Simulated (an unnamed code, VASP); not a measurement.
# One calculation of Al4Co3Ni, two programs

INCAR

```
SYSTEM = Al4Co3Ni
ALGO     = Normal         ! electronic algorithm
EDIFF    = 1E-6           ! SCF threshold, eV
ENCUT    = 520            ! plane-wave cutoff, eV
GGA      = PE             ! functional
ISIF     = 2              ! what is computed and relaxed
ISMEAR   = 0              ! smearing method
ISPIN    = 2              ! spin polarisation
LASPH    = .TRUE.         ! aspherical terms in the spheres
LCHARG   = .FALSE.        ! write CHGCAR
LMAXMIX  = 4              ! l up to which the mixer works
LORBIT   = 11             ! projections on sites
LREAL    = .FALSE.        ! projectors in reciprocal space
LWAVE    = .FALSE.        ! write WAVECAR
MAGMOM   = 0 0 0 0 0.12 0.35 0.35 0.35 ! initial moments
NBANDS   = 38             ! bands
NELM     = 150            ! most SCF steps
PREC     = Accurate       ! precision mode
SIGMA    = 0.2            ! smearing width, eV
```

The input KPOINTS:

```
k-points
0
G
  6 6 6
  0 0 0
```

File POSCAR:

```
Al4Co3Ni
1.0
   -2.8654417000      2.8654417000      2.8654417000
    2.8654417000     -2.8654417000      2.8654417000
    2.8654417000      2.8654417000     -2.8654417000
Al Ni Co
4 1 3
Direct
    1.0000000000      0.5000000000      0.0000000000
    0.5000000000      0.0000000000      0.0000000000
    0.5000000000      0.5000000000      0.5000000000
    1.0000000000      0.0000000000      0.5000000000
    0.0000000000      0.0000000000      0.0000000000
    0.5000000000      0.0000000000      0.5000000000
    1.0000000000      0.5000000000      0.5000000000
    0.5000000000      0.5000000000      0.0000000000
```

Input for the unnamed code:

```yaml
crystal:
  lattice:
    - [-2.8654417, 2.8654417, 2.8654417]
    - [2.8654417, -2.8654417, 2.8654417]
    - [2.8654417, 2.8654417, -2.8654417]
  atoms:
    - { symbol: Al, position: [1.0, 0.5, 0.0] }
    - { symbol: Al, position: [0.5, 0.0, 0.0] }
    - { symbol: Al, position: [0.5, 0.5, 0.5] }
    - { symbol: Al, position: [1.0, 0.0, 0.5] }
    - { symbol: Ni, position: [0.0, 0.0, 0.0], spin: 0.12 }
    - { symbol: Co, position: [0.5, 0.0, 0.5], spin: 0.35 }
    - { symbol: Co, position: [1.0, 0.5, 0.5], spin: 0.35 }
    - { symbol: Co, position: [0.5, 0.5, 0.0], spin: 0.35 }
basis:
  ecutwfc: 420
kpoints:
  mp_grid: { grid: [6, 6, 6] }
hamiltonian:
  xc: pbe
scf:
  occupations: { method: gaussian, width: 0.2 }
  lower_state_search: "off"
output:
  forces: true
  stress: true
  eigenvalues: true
  populations: true
magnetization:
  spin_polarized: true
```

Alike in both runs: task single point; functional PBE; k mesh 6 × 6 × 6; occupations gaussian, width 0.2 eV; collinear spin.

|  | VASP | unnamed code |
| --- | --- | --- |
| version | VASP 6.6.1 | unnamed code |
| potentials or method | VASP PAW PBE potentials, release 64 (Al, Ni, Co) | scalar-relativistic, plane waves, PAW |
| plane-wave cutoff (eV) | 520 | 420 |
| valence electrons in the cell | 49 | 81 |

VASP gave:

```
gap on the k mesh at the Fermi level (eV)                     : none
pressure (GPa)                                                : -0.1
net moment per atom (μB)                                      : 0.09
size of the moment on the site where the two differ most (μB) : 0.07
```

Question: What did the unnamed code give for the same quantities?

Answer: gap on the k mesh at the Fermi level (eV): none; pressure (GPa): -0.1; net moment per atom (μB): 0.09; size of the moment on the site where the two differ most (μB): 0.08.

Site moments also hang on the region over which each program counts them. A gap of «none» marks a metal or a gap that the smearing closes. With one functional, cell and mesh, what is left measures potentials, basis and numerics. VASP's potentials hold 49 valence electrons a cell and the unnamed code's 81, so a difference there can come from the potentials and not from the codes.

Run times:

- unnamed code: 9.1 s of wall time on 4 threads of an Arm Neoverse V2, started by `dft run input.yaml --threads 4 --pin off --max-ram 8192MiB --backend cpu --events-out ev --progress --plain --runs-dir out`.

Each time is that of a single run on a host shared with other jobs, which can slow it. A run may also have computed things that aren't shown. The unnamed code was a development build.
